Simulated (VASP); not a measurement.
# HfN (Fm-3m) in VASP: single point with PBE

Aim: the single point of HfN with PBE.

Program: VASP 6.6.1. These are calculated values, not measurements. Logs are shortened: lines on timing, memory, paths and dates and some standing lists are left out, and cuts for length are marked.

### 1 The cell of the first run

Symmetry: Fm-3m, No. 225, cubic system. The conventional cell has a = 4.548 Å, b = 4.548 Å, c = 4.548 Å, α = 90.00°, β = 90.00°, γ = 90.00°. Hf (site symmetry m-3m) has 6 N at 2.27 Å within 3.0 Å. Within 3.0 Å of N (site symmetry m-3m) lie 6 Hf at 2.27 Å.

### 2 Single point, PBE

POSCAR reads:

```
HfN
1.0
    0.0000000000      2.2738020630      2.2738020630
    2.2738020630      0.0000000000      2.2738020630
    2.2738020630      2.2738020630      0.0000000000
Hf N
1 1
Direct
    0.0000000000      0.0000000000      0.0000000000
    0.5000000000      0.5000000000      0.5000000000
```

INCAR.step1 reads:

```
SYSTEM = HfN
PREC = Accurate
ENCUT = 520
EDIFF = 1E-6
ISMEAR = 0
SIGMA = 0.1
LREAL = .FALSE.
LASPH = .TRUE.
NELM = 120
ALGO = Normal
ISIF = 2
LWAVE = .FALSE.
LCHARG = .TRUE.
LMAXMIX = 4
GGA = PE
NBANDS = 14
GGA_COMPAT = .FALSE.
NEDOS = 2001
LORBIT = 11
```

KPOINTS.step1 reads:

```
Automatic mesh
0
G
  16 16 16
  0 0 0
```

INCAR.step2 reads:

```
SYSTEM = HfN
PREC = Accurate
ENCUT = 520
EDIFF = 1E-6
ISMEAR = -5
SIGMA = 0.1
LREAL = .FALSE.
LASPH = .TRUE.
NELM = 120
ALGO = Normal
ISIF = 2
LWAVE = .FALSE.
LCHARG = .FALSE.
LMAXMIX = 4
GGA = PE
LORBIT = 11
NEDOS = 2001
ICHARG = 11
GGA_COMPAT = .FALSE.
```

KPOINTS.step2 reads:

```
Automatic mesh
0
G
  24 24 24
  0 0 0
```

Potentials or basis: VASP PAW PBE potentials, release 64 (Hf_pv, N).

On the command line:

```bash
$ cat potpaw_PBE.64/Hf_pv/POTCAR potpaw_PBE.64/N/POTCAR > POTCAR
$ cp INCAR.step1 INCAR
$ cp KPOINTS.step1 KPOINTS
$ mpirun -np 1 vasp_std > vasp.out
$ cp INCAR.step2 INCAR
$ cp KPOINTS.step2 KPOINTS
$ mpirun -np 1 vasp_std > vasp.out
```

OUTCAR:

```text
SYSTEM = HfN
   PREC = Accurate
   ENCUT = 520
   EDIFF = 1E-6
   ISMEAR = -5
   LREAL = .FALSE.
   LASPH = .TRUE.
   NELM = 120
   ISIF = 2
   GGA = PE
   LORBIT = 11
   ICHARG = 11

 ion  position               nearest neighbor table
   1  0.000  0.000  0.000-   2 2.27   2 2.27   2 2.27   2 2.27   2 2.27   2 2.27
   2  0.500  0.500  0.500-   1 2.27   1 2.27   1 2.27   1 2.27   1 2.27   1 2.27

  LATTYP: Found a face centered cubic cell.
 ALAT       =     4.5476041260

  Lattice vectors:

 A1 = (   0.0000000000,   2.2738020630,   2.2738020630)
 A2 = (   2.2738020630,   0.0000000000,   2.2738020630)
 A3 = (   2.2738020630,   2.2738020630,   0.0000000000)

Analysis of symmetry for initial positions (statically):
=====================================================================
 Subroutine PRICEL returns:
 Original cell was already a primitive cell.

 Routine SETGRP: Setting up the symmetry group for a
 face centered cubic supercell.

 Subroutine GETGRP returns: Found 48 space group operations
 (whereof 48 operations were pure point group operations)
 out of a pool of 48 trial point group operations.

The static configuration has the point symmetry O_h .

Analysis of symmetry for dynamics (positions and initial velocities):
=====================================================================
 Subroutine PRICEL returns:
 Original cell was already a primitive cell.

 Routine SETGRP: Setting up the symmetry group for a
 face centered cubic supercell.

 Subroutine GETGRP returns: Found 48 space group operations
 (whereof 48 operations were pure point group operations)
 out of a pool of 48 trial point group operations.

The dynamic configuration has the point symmetry O_h .

 Subroutine INISYM returns: Found 48 space group operations
 (whereof 48 operations are pure point group operations),
 and found     1 'primitive' translations

----------------------------------------------------------------------------------------

                                     Primitive cell

  volume of cell :      23.5119

  direct lattice vectors                    reciprocal lattice vectors
     0.000000000  2.273802063  2.273802063    -0.219896009  0.219896009  0.219896009
     2.273802063  0.000000000  2.273802063     0.219896009 -0.219896009  0.219896009
     2.273802063  2.273802063  0.000000000     0.219896009  0.219896009 -0.219896009

  length of vectors
     3.215641716  3.215641716  3.215641716     0.380871061  0.380871061  0.380871061

  position of ions in fractional coordinates (direct lattice)
     0.000000000  0.000000000  0.000000000
     0.500000000  0.500000000  0.500000000

  ion indices of the primitive-cell ions
   primitive index   ion index
                 1           1
                 2           2

----------------------------------------------------------------------------------------

 KPOINTS: Automatic mesh

Automatic generation of k-mesh.
 Grid dimensions read from file:
 generate k-points for:   24   24   24

 Generating k-lattice:

  Cartesian coordinates                     Fractional coordinates (reciprocal lattice)
    -0.009162334  0.009162334  0.009162334     0.041666667  0.000000000  0.000000000
     0.009162334 -0.009162334  0.009162334     0.000000000  0.041666667  0.000000000
     0.009162334  0.009162334 -0.009162334     0.000000000  0.000000000  0.041666667

  Length of vectors
     0.015869628  0.015869628  0.015869628

  Shift w.r.t. Gamma in fractional coordinates (k-lattice)
     0.000000000  0.000000000  0.000000000

 TETIRR: Found   1864 inequivalent tetrahedra from    82944

 Subroutine IBZKPT returns following result:
 ===========================================

 Found    413 irreducible k-points:

 Following reciprocal coordinates:
            Coordinates               Weight
  0.000000  0.000000  0.000000      1.000000
  0.041667  0.000000  0.000000      8.000000
  0.083333  0.000000  0.000000      8.000000
  0.125000  0.000000  0.000000      8.000000
  0.166667  0.000000  0.000000      8.000000
  0.208333  0.000000  0.000000      8.000000
[... 16 lines left out ...]
  0.416667  0.041667  0.000000     24.000000
  0.458333  0.041667  0.000000     24.000000
 [... further k-points ...]
   k-points           NKPTS =    413   k-points in BZ     NKDIM =    413   number of bands    NBANDS=     11
   number of dos      NEDOS =   2001   number of ions     NIONS =      2
   total plane-waves  NPLWV =  13824
   dimension x,y,z NGX =    24 NGY =   24 NGZ =   24
   dimension x,y,z NGXF=    48 NGYF=   48 NGZF=   48
   ions per type =               1   1
   NGX,Y,Z   is equivalent  to a cutoff of  12.41, 12.41, 12.41 a.u.
   NGXF,Y,Z  is equivalent  to a cutoff of  24.82, 24.82, 24.82 a.u.
 SYSTEM =  HfN
   PREC   = accura    normal or accurate (medium, high low for compatibility)
   ISTART =      0    job   : 0-new  1-cont  2-samecut
   ICHARG =     11    charge: 1-file 2-atom 10-const
   ISPIN  =      1    spin polarized calculation?
   LNONCOLLINEAR =      F non collinear calculations
   LSORBIT =      F    spin-orbit coupling
   LASPH  =      T    aspherical Exc in radial PAW
   ENCUT  =  520.0 eV  38.22 Ry    6.18 a.u.   5.98  5.98  5.98*2*pi/ulx,y,z
   NELM   =    120;   NELMIN=  2; NELMDL=  0     # of ELM steps
   EDIFF  = 0.1E-05   stopping-criterion for ELM
   LREAL  =      F    real-space projection
   EDIFFG = 0.1E-04   stopping-criterion for IOM
   NSW    =      0    number of steps for IOM
   IBRION =     -1    ionic relax: 0-MD 1-quasi-New 2-CG
   NFREE  =      0    steps in history (QN), initial steepest desc. (CG)
   ISIF   =      2    stress and relaxation
   ISYM   =      2    0-nonsym 1-usesym 2-fastsym
   POTIM  = 0.5000    time-step for ionic-motion
   TEBEG  =    0.0;   TEEND  =   0.0 temperature during run
   PSTRESS=    0.0 pullay stress
   NELECT =      15.0000    total number of electrons
   NUPDOWN=      -1.0000    fix difference up-down
   EMIN   =  10.00;   EMAX   =-10.00  energy-range for DOS
   EFERMI =   0.00;   METHOD = LEGACY
   ISMEAR =    -5;   SIGMA  =   0.10  broadening in eV -4-tet -1-fermi 0-gaus
   EFERMI_NEDOS =   21; number of points for ismear=-14 and -15
   IALGO  =     38    algorithm
   IMIX   =      4    mixing-type and parameters
     AMIX     =   0.40;   BMIX     =  1.00
     AMIX_MAG =   1.60;   BMIX_MAG =  1.00
  volume/ion in A,a.u.               =      11.76        79.33
  Fermi-wavevector in a.u.,A,eV,Ry     =   1.409319  2.663226 27.023615  1.986180
  Thomas-Fermi vector in A             =   2.531387
   LORBIT       =     11    0 simple, 1 ext, 2 COOP (PROOUT), +10 PAW based schemes
   GGA     = PE    functional components
   LHFCALC =     F    Hartree Fock is set to
   AEXX    =    0.0000 exact exchange contribution
   IVDW    =     0    specifies the selected vdW correction
   LEPSILON=     F    determine dielectric tensor
   LRPA    =     F    only Hartree local field effects (RPA)
 non-spin polarized calculation
 Fermi weights with tetrahedron method with Bloechl corrections
  energy-cutoff  :      520.00
  volume of cell :       23.51
 maximum number of plane-waves:       648

 number of electron      15.0000000 magnetization

 Free energy of the ion-electron system (eV)
  ---------------------------------------------------
  ext. energy  EPLUGINS =         0.00000000
  ---------------------------------------------------
  free energy    TOTEN  =       -21.75562205 eV

  energy without entropy =      -21.75562205  energy(sigma->0) =      -21.75562205

 E-fermi :   8.2275     XC(G=0): -12.6298

 val. band max:        8.2816363561   @ k =  -0.1250   0.0833   0.0000
 cond. band min:       8.1762957926   @ k =  -0.0833   0.0833   0.0000
 fundamental gap:     -0.1053405636
 Fermi energy:         8.2275061370

 k-point     1 :       0.0000    0.0000    0.0000
  band No.  band energies     occupation
      1     -23.0199      2.00000
      2     -23.0199      2.00000
      3     -23.0199      2.00000
      4      -9.1825      2.00000
      5       5.2068      2.00000
      6       5.2068      2.00000
      7       5.2068      2.00000
      8       7.8746      2.00000
      9       7.8746      2.00000
     10       7.8746      2.00000
     11       9.8223      0.00000

 k-point     2 :       0.0417    0.0000    0.0000
  band No.  band energies     occupation
      1     -23.0366      2.00000
      2     -23.0213      2.00000
      3     -23.0213      2.00000
      4      -9.1439      2.00000
      5       5.0173      2.00000
      6       5.1010      2.00000
      7       5.1010      2.00000
      8       7.9285      2.00000
      9       7.9347      2.00000
     10       7.9347      2.00977
     11       9.9571      0.00000

 k-point     3 :       0.0833    0.0000    0.0000
  band No.  band energies     occupation
      1     -23.0850      2.00000
      2     -23.0254      2.00000
      3     -23.0254      2.00000
      4      -9.0300      2.00000
      5       4.5355      2.00000
      6       4.8228      2.00000
      7       4.8228      2.00000
      8       8.0404      2.00000
      9       8.1010      1.94310
     10       8.1010      1.39971
     11      10.3310      0.00000

 k-point     4 :       0.1250    0.0000    0.0000
  band No.  band energies     occupation
      1     -23.1611      2.00000
      2     -23.0320      2.00000
      3     -23.0320      2.00000
      4      -8.8471      2.00000
      5       3.9018      2.00000
      6       4.4481      2.00000
      7       4.4481      2.00000
      8       8.1638      1.97296
      9       8.3525      0.03450
     10       8.3525      0.01446
     11      10.8664      0.00000

 k-point     5 :       0.1667    0.0000    0.0000
  band No.  band energies     occupation
      1     -23.2583      2.00000
      2     -23.0405      2.00000
      3     -23.0405      2.00000
      4      -8.6052      2.00000
      5       3.2078      2.00000
      6       4.0390      2.00000
      7       4.0390      2.00000
      8       8.3079      0.55561
      9       8.6778      0.00000
     10       8.6778      0.00000
     11      11.4821      0.00000
[... 211 lines left out ...]
 k-point    21 :       0.3333    0.0417    0.0000
  band No.  band energies     occupation
      1     -23.6659      2.00000
      2     -23.0912      2.00000
      3     -23.0768      2.00000
      4      -7.4425      2.00000
      5       0.7996      2.00000
      6       2.6585      2.00000
      7       2.8441      2.00000
      8       9.1368      0.00000
      9      10.3416      0.00000
     10      10.6417      0.00000
     11      13.2804      0.00000

 k-point    22 :       0.3750    0.0417    0.0000
  band No.  band energies     occupation
      1     -23.7574      2.00000
      2     -23.0985      2.00000
      3     -23.0877      2.00000
      4      -7.1386      2.00000
      5       0.3040      2.00000
      6       2.4318      2.00000
      7       2.5832      2.00000
      8       9.6034      0.00000
      9      10.8398      0.00000
     10      11.1132      0.00000
     11      13.4413      0.00000

 k-point    23 :       0.4167    0.0417    0.0000
  band No.  band energies     occupation
      1     -23.8294      2.00000
      2     -23.1034      2.00000
      3     -23.0973      2.00000
      4      -6.8800      2.00000
      5      -0.0947      2.00000
      6       2.2691      2.00000
      7       2.3796      2.00000
      8      10.1337      0.00000
      9      11.2899      0.00000
     10      11.5092      0.00000
     11      13.3402      0.00000

 k-point    24 :       0.4583    0.0417    0.0000
  band No.  band energies     occupation
      1     -23.8780      2.00000
      2     -23.1056      2.00000
      3     -23.1051      2.00000
      4      -6.6929      2.00000
      5      -0.3716      2.00000
      6       2.1720      2.00000
      7       2.2372      2.00000
      8      10.6985      0.00000
      9      11.5917      0.00000
     10      11.7685      0.00000
     11      13.0775      0.00000

 [... further k-points ...]

------------------------ aborting loop because EDIFF is reached ----------------------------------------

  FORCE on cell =-STRESS in cart. coord.  units (eV):
  Direction    XX          YY          ZZ          XY          YZ          ZX
  --------------------------------------------------------------------------------------
  -------------------------------------------------------------------------------------
  Total       -0.3412398     -0.3412398     -0.3412398     -0.0000000     -0.0000000     -0.0000000
  in kB      -23.2531771    -23.2531771    -23.2531771     -0.0000000     -0.0000000     -0.0000000
  external PRESSURE =     -23.2531771 kB  Pullay stress =       0.0000000 kB

 VOLUME and BASIS-vectors are now :
 -----------------------------------------------------------------------------
  energy-cutoff  :      520.00
  volume of cell :       23.51
      direct lattice vectors                 reciprocal lattice vectors
     0.000000000  2.273802063  2.273802063    -0.219896009  0.219896009  0.219896009
     2.273802063  0.000000000  2.273802063     0.219896009 -0.219896009  0.219896009
     2.273802063  2.273802063  0.000000000     0.219896009  0.219896009 -0.219896009

 POSITION                                       TOTAL-FORCE (eV/Angst)
 -----------------------------------------------------------------------------------
      0.00000      0.00000      0.00000        -0.000000     -0.000000     -0.000000
      2.27380      2.27380      2.27380         0.000000      0.000000      0.000000
 -----------------------------------------------------------------------------------
    total drift:                                0.000000     -0.000000     -0.000000

  FREE ENERGIE OF THE ION-ELECTRON SYSTEM (eV)
  ---------------------------------------------------
  free  energy   TOTEN  =       -21.7556220479 eV

  energy  without entropy=      -21.7556220479  energy(sigma->0) =      -21.75562205

 total charge

# of ion       s       p       d       tot
------------------------------------------
    1        0.286   6.547   1.730   8.563
    2        1.232   2.498   0.000   3.730
--------------------------------------------------
tot          1.518   9.045   1.730  12.294
```

It took 39 s on 1 thread of Intel Xeon 8481C, shared host; peak memory 0.24 GiB.

Results:

* Valence electrons inside the program's atomic spheres: Hf 8.56; N 3.73

Caveat: spin-orbit coupling is left out, which moves the levels of the heavy elements; an odd number of electrons without spin polarisation forces a metal; a magnetic or distorted state may lie lower.
